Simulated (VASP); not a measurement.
# WS2 (P6_3/mmc) in VASP: relaxation of cell and atoms with PBE+D4

Aim: the relaxation of cell and atoms of WS2 with PBE+D4.

Program: VASP 6.6.1. These are calculated values, not measurements. Logs are shortened: lines on timing, memory, paths and dates and some standing lists are left out, and cuts for length are marked.

### 1 The cell of the first run

It takes space group P6_3/mmc (No. 194, hexagonal). The conventional cell has a = 3.154 Å, b = 3.154 Å, c = 12.143 Å, α = 90.00°, β = 90.00°, γ = 120.00°. Within 3.2 Å of W (site symmetry -6m2) lie 6 S at 2.41 Å and 6 W at 3.15 Å. Within 3.2 Å of S (site symmetry 3m) lie 3 W at 2.41 Å and 7 S at 3.15 Å.

### 2 Relaxation of cell and atoms, PBE+D4

INCAR reads:

```
SYSTEM = WS2
PREC = Accurate ; ENCUT = 600
EDIFF = 1E-7 ; ISMEAR = -1
SIGMA = 0.02 ; LREAL = .FALSE.
LASPH = .TRUE. ; NELM = 100
ALGO = Normal ; ISIF = 3
LWAVE = .FALSE. ; LCHARG = .FALSE.
GGA = PE ; IVDW = 13
IBRION = 2 ; NSW = 80
EDIFFG = -0.005
```

KPOINTS reads:

```
Automatic mesh
0
G
  12 12 2
  0 0 0
```

POSCAR reads:

```
WS2
1.0
    3.1541498474      0.0000000000      0.0000000000
   -1.5770749237      2.7315738952      0.0000000000
    0.0000000000      0.0000000000     12.1432422160
W S
2 4
Direct
    0.3333333333      0.6666666667      0.2500000000
    0.6666666667      0.3333333333      0.7500000000
    0.6666666667      0.3333333333      0.3796729634
    0.6666666667      0.3333333333      0.1203270366
    0.3333333333      0.6666666667      0.8796729634
    0.3333333333      0.6666666667      0.6203270366
```

Potentials or basis: VASP PAW PBE potentials, release 64 (W_sv, S).

The run is started by

```console
> cat potpaw_PBE.64/W_sv/POTCAR potpaw_PBE.64/S/POTCAR > POTCAR
> mpirun -np 1 vasp_std > vasp.out
```

OUTCAR:

```text
SYSTEM = WS2
   PREC = Accurate
   ENCUT = 600
   EDIFF = 1E-7
   ISMEAR = -1
   LREAL = .FALSE.
   LASPH = .TRUE.
   NELM = 100
   ISIF = 3
   GGA = PE
   IVDW = 13
   IBRION = 2
   NSW = 80
   EDIFFG = -0.005

 ion  position               nearest neighbor table
   1  0.333  0.667  0.250-   3 2.41   4 2.41   3 2.41   4 2.41   3 2.41   4 2.41
   2  0.667  0.333  0.750-   5 2.41   6 2.41   5 2.41   6 2.41   5 2.41   6 2.41
   3  0.667  0.333  0.380-   1 2.41   1 2.41   1 2.41
   4  0.667  0.333  0.120-   1 2.41   1 2.41   1 2.41
   5  0.333  0.667  0.880-   2 2.41   2 2.41   2 2.41
   6  0.333  0.667  0.620-   2 2.41   2 2.41   2 2.41

  LATTYP: Found a hexagonal cell.
 ALAT       =     3.1541498474
 C/A-ratio  =     3.8499255912

  Lattice vectors:

 A1 = (   3.1541498474,   0.0000000000,   0.0000000000)
 A2 = (  -1.5770749237,   2.7315738952,   0.0000000000)
 A3 = (   0.0000000000,   0.0000000000,  12.1432422160)

Analysis of symmetry for initial positions (statically):
=====================================================================
 Subroutine PRICEL returns:
 Original cell was already a primitive cell.

 Routine SETGRP: Setting up the symmetry group for a
 hexagonal supercell.

 Subroutine GETGRP returns: Found 24 space group operations
 (whereof 12 operations were pure point group operations)
 out of a pool of 24 trial point group operations.

The static configuration has the point symmetry D_3d.
 The point group associated with its full space group is D_6h.

Analysis of symmetry for dynamics (positions and initial velocities):
=====================================================================
 Subroutine PRICEL returns:
 Original cell was already a primitive cell.

 Routine SETGRP: Setting up the symmetry group for a
 hexagonal supercell.

 Subroutine GETGRP returns: Found 24 space group operations
 (whereof 12 operations were pure point group operations)
 out of a pool of 24 trial point group operations.

The dynamic configuration has the point symmetry D_3d.
 The point group associated with its full space group is D_6h.

 Subroutine INISYM returns: Found 24 space group operations
 (whereof 12 operations are pure point group operations),
 and found     1 'primitive' translations

----------------------------------------------------------------------------------------

                                     Primitive cell

  volume of cell :     104.6237

  direct lattice vectors                    reciprocal lattice vectors
     3.154149847  0.000000000  0.000000000     0.317042642  0.183044655  0.000000000
    -1.577074924  2.731573895  0.000000000     0.000000000  0.366089309  0.000000000
     0.000000000  0.000000000 12.143242216     0.000000000  0.000000000  0.082350330

  length of vectors
     3.154149847  3.154149847 12.143242216     0.366089309  0.366089309  0.082350330

  position of ions in fractional coordinates (direct lattice)
     0.333333333  0.666666667  0.250000000
     0.666666667  0.333333333  0.750000000
     0.666666667  0.333333333  0.379672963
     0.666666667  0.333333333  0.120327037
     0.333333333  0.666666667  0.879672963
     0.333333333  0.666666667  0.620327037

  ion indices of the primitive-cell ions
   primitive index   ion index
                 1           1
                 2           2
                 3           3
                 4           4
                 5           5
                 6           6

----------------------------------------------------------------------------------------

 KPOINTS: Automatic mesh

Automatic generation of k-mesh.
 Grid dimensions read from file:
 generate k-points for:   12   12    2

 Generating k-lattice:

  Cartesian coordinates                     Fractional coordinates (reciprocal lattice)
     0.026420220  0.015253721  0.000000000     0.083333333  0.000000000  0.000000000
     0.000000000  0.030507442  0.000000000     0.000000000  0.083333333  0.000000000
     0.000000000  0.000000000  0.041175165     0.000000000  0.000000000  0.500000000

  Length of vectors
     0.030507442  0.030507442  0.041175165

  Shift w.r.t. Gamma in fractional coordinates (k-lattice)
     0.000000000  0.000000000  0.000000000

 Subroutine IBZKPT returns following result:
 ===========================================

 Found     38 irreducible k-points:

 Following reciprocal coordinates:
            Coordinates               Weight
  0.000000  0.000000  0.000000      1.000000
  0.083333  0.000000  0.000000      6.000000
  0.166667  0.000000  0.000000      6.000000
  0.250000 -0.000000  0.000000      6.000000
  0.333333  0.000000  0.000000      6.000000
  0.416667  0.000000  0.000000      6.000000
[... 16 lines left out ...]
  0.250000 -0.000000  0.500000      6.000000
  0.333333  0.000000  0.500000      6.000000
 [... further k-points ...]
   k-points           NKPTS =     38   k-points in BZ     NKDIM =     38   number of bands    NBANDS=     31
   number of dos      NEDOS =    301   number of ions     NIONS =      6
   total plane-waves  NPLWV =  76832
   dimension x,y,z NGX =    28 NGY =   28 NGZ =   98
   dimension x,y,z NGXF=    56 NGYF=   56 NGZF=  196
   ions per type =               2   4
   NGX,Y,Z   is equivalent  to a cutoff of  14.76, 14.76, 13.42 a.u.
   NGXF,Y,Z  is equivalent  to a cutoff of  29.52, 29.52, 26.83 a.u.
 SYSTEM =  WS2
   PREC   = accura    normal or accurate (medium, high low for compatibility)
   ISTART =      0    job   : 0-new  1-cont  2-samecut
   ICHARG =      2    charge: 1-file 2-atom 10-const
   ISPIN  =      1    spin polarized calculation?
   LNONCOLLINEAR =      F non collinear calculations
   LSORBIT =      F    spin-orbit coupling
   LASPH  =      T    aspherical Exc in radial PAW
   ENCUT  =  600.0 eV  44.10 Ry    6.64 a.u.   6.30  6.30 24.25*2*pi/ulx,y,z
   NELM   =    100;   NELMIN=  2; NELMDL= -5     # of ELM steps
   EDIFF  = 0.1E-06   stopping-criterion for ELM
   LREAL  =      F    real-space projection
   EDIFFG = -.5E-02   stopping-criterion for IOM
   NSW    =     80    number of steps for IOM
   IBRION =      2    ionic relax: 0-MD 1-quasi-New 2-CG
   NFREE  =      1    steps in history (QN), initial steepest desc. (CG)
   ISIF   =      3    stress and relaxation
   ISYM   =      2    0-nonsym 1-usesym 2-fastsym
   POTIM  = 0.5000    time-step for ionic-motion
   TEBEG  =    0.0;   TEEND  =   0.0 temperature during run
   PSTRESS=    0.0 pullay stress
   NELECT =      52.0000    total number of electrons
   NUPDOWN=      -1.0000    fix difference up-down
   EMIN   =  10.00;   EMAX   =-10.00  energy-range for DOS
   EFERMI =   0.00;   METHOD = LEGACY
   ISMEAR =    -1;   SIGMA  =   0.02  broadening in eV -4-tet -1-fermi 0-gaus
   EFERMI_NEDOS =   21; number of points for ismear=-14 and -15
   IALGO  =     38    algorithm
   IMIX   =      4    mixing-type and parameters
     AMIX     =   0.40;   BMIX     =  1.00
     AMIX_MAG =   1.60;   BMIX_MAG =  1.00
  volume/ion in A,a.u.               =      17.44       117.67
  Fermi-wavevector in a.u.,A,eV,Ry     =   1.296779  2.450557 22.880044  1.681636
  Thomas-Fermi vector in A             =   2.428214
   LORBIT       =      0    0 simple, 1 ext, 2 COOP (PROOUT), +10 PAW based schemes
   GGA     = PE    functional components
   LHFCALC =     F    Hartree Fock is set to
   AEXX    =    0.0000 exact exchange contribution
   IVDW    =    13    specifies the selected vdW correction
   LEPSILON=     F    determine dielectric tensor
   LRPA    =     F    only Hartree local field effects (RPA)
 conjugate gradient relaxation of ions
 non-spin polarized calculation
  energy-cutoff  :      600.00
  volume of cell :      104.62
 maximum number of plane-waves:      3505
 NGX is ok and might be reduce to    28
   NGX = 13   NGY = 13   NGZ = 49

--------------------------------------- Ionic step        1  -------------------------------------------

 number of electron      51.9999997 magnetization

 Free energy of the ion-electron system (eV)
  ---------------------------------------------------
  ext. energy  EPLUGINS =         0.00000000
  ---------------------------------------------------
  free energy    TOTEN  =       -47.19133327 eV

  energy without entropy =      -47.19133327  energy(sigma->0) =      -47.19133327

------------------------ aborting loop because EDIFF is reached ----------------------------------------

  DFT-D4 for vdW energy calculation

  Edisp (eV):   -2.70648

  FORCE on cell =-STRESS in cart. coord.  units (eV):
  Direction    XX          YY          ZZ          XY          YZ          ZX
  --------------------------------------------------------------------------------------
  -------------------------------------------------------------------------------------
  Total       0.14815     0.14815     0.20414     0.00000    -0.00000     0.00000
  in kB       2.26878     2.26878     3.12607     0.00000    -0.00000     0.00000
  external pressure =        2.55 kB  Pullay stress =        0.00 kB
[... 109 lines left out ...]
  FREE ENERGIE OF THE ION-ELECTRON SYSTEM (eV)
  ---------------------------------------------------
  free  energy   TOTEN  =       -49.8979625007 eV

  energy  without entropy=      -49.8979625007  energy(sigma->0) =      -49.89796250

[... ionic steps 4 to 7 ...]

--------------------------------------- Ionic step        8  -------------------------------------------

 number of electron      51.9999998 magnetization

------------------------ aborting loop because EDIFF is reached ----------------------------------------

  DFT-D4 for vdW energy calculation

  Edisp (eV):   -2.69143
[... 77 lines left out ...]
  energy  without entropy=      -49.8982616506  energy(sigma->0) =      -49.89826165

--------------------------------------- Ionic step       10  -------------------------------------------

 number of electron      51.9999998 magnetization

 Free energy of the ion-electron system (eV)
  ---------------------------------------------------
  ext. energy  EPLUGINS =         0.00000000
  ---------------------------------------------------
  free energy    TOTEN  =       -47.20733856 eV

  energy without entropy =      -47.20733856  energy(sigma->0) =      -47.20733856

 E-fermi :   8.1235     XC(G=0): -11.0367

 val. band max:        7.6330655198   @ k =   0.0000   0.0000   0.0000
 cond. band min:       8.5679863731   @ k =   0.1667   0.1667   0.0000
 fundamental gap:      0.9349208533
 Fermi energy:         8.1235211571

 k-point     1 :       0.0000    0.0000    0.0000
  band No.  band energies     occupation
      1     -67.0004      2.00000
      2     -67.0004      2.00000
      3     -31.2564      2.00000
      4     -31.2563      2.00000
      5     -31.0798      2.00000
      6     -31.0798      2.00000
[... 805 lines left out ...]
     30       9.6119      0.00000
     31      10.8743      0.00000

 [... further k-points ...]

------------------------ aborting loop because EDIFF is reached ----------------------------------------

  DFT-D4 for vdW energy calculation

  Edisp (eV):   -2.69094

  FORCE on cell =-STRESS in cart. coord.  units (eV):
  Direction    XX          YY          ZZ          XY          YZ          ZX
  --------------------------------------------------------------------------------------
  -------------------------------------------------------------------------------------
  Total       0.02443     0.02443     0.01039    -0.00000     0.00000     0.00000
  in kB       0.37197     0.37197     0.15823    -0.00000     0.00000     0.00000
  external pressure =        0.30 kB  Pullay stress =        0.00 kB
[... 21 lines left out ...]
  FREE ENERGIE OF THE ION-ELECTRON SYSTEM (eV)
  ---------------------------------------------------
  free  energy   TOTEN  =       -49.8982745962 eV

  energy  without entropy=      -49.8982745962  energy(sigma->0) =      -49.89827460

 reached required accuracy - stopping structural energy minimisation
```

It took 14 min on 1 thread of Intel Xeon 8481C, shared host; peak memory 0.36 GiB.

Results:

```
Free energy                           : -49.8983 eV
Relaxed volume                        : 17.54 Å³/atom
Relaxed cell                          : a = 3.156 Å, b = 3.156 Å, c = 12.204 Å, α = 90.00°, β = 90.00°, γ = 120.00°
Space group after relaxing (to 0.1 Å) : P6_3/mmc (No. 194)
Energy gained by relaxing             : 0.1 meV/atom
Ionic steps                           : 10
Pressure after relaxing               : 0.0 GPa
Band gap on the k mesh                : 0.93 eV (least direct gap 1.83 eV)
Dispersion energy per atom            : -0.448 eV
```

Step by step:
| step | energy change (eV) | largest force (eV/Å) | pressure (GPa) | volume (Å³) |
| --- | --- | --- | --- | --- |
| 1 | 0.0000 | 0.0022 | 0.26 | 104.62 |
| 2 | 0.0002 | 0.0753 | -0.42 | 105.05 |
| 3 | -0.0001 | 0.0314 | 0.00 | 104.79 |
| 4 | -0.0003 | 0.0223 | -0.01 | 104.88 |
| 5 | -0.0003 | 0.0019 | -0.04 | 105.13 |
| 6 | -0.0004 | 0.0020 | 0.00 | 105.16 |
| 7 | -0.0005 | 0.0024 | 0.06 | 105.23 |
| 8 | -0.0005 | 0.0024 | 0.06 | 105.22 |
| 9 | -0.0004 | 0.0102 | -0.05 | 105.30 |
| 10 | -0.0005 | 0.0008 | 0.03 | 105.24 |

Final structure:
```
W S
1.0
     3.15561    0.00000    0.00000
    -1.57781    2.73284    0.00000
     0.00000    0.00000   12.20375
W S
2 4
Direct
  0.33333 0.66667 0.25000
  0.66667 0.33333 0.75000
  0.66667 0.33333 0.37904
  0.66667 0.33333 0.12096
  0.33333 0.66667 0.87904
  0.33333 0.66667 0.62096
```

Caveat: spin-orbit coupling is left out, which moves the levels of the heavy elements. A k mesh can miss the band edges.
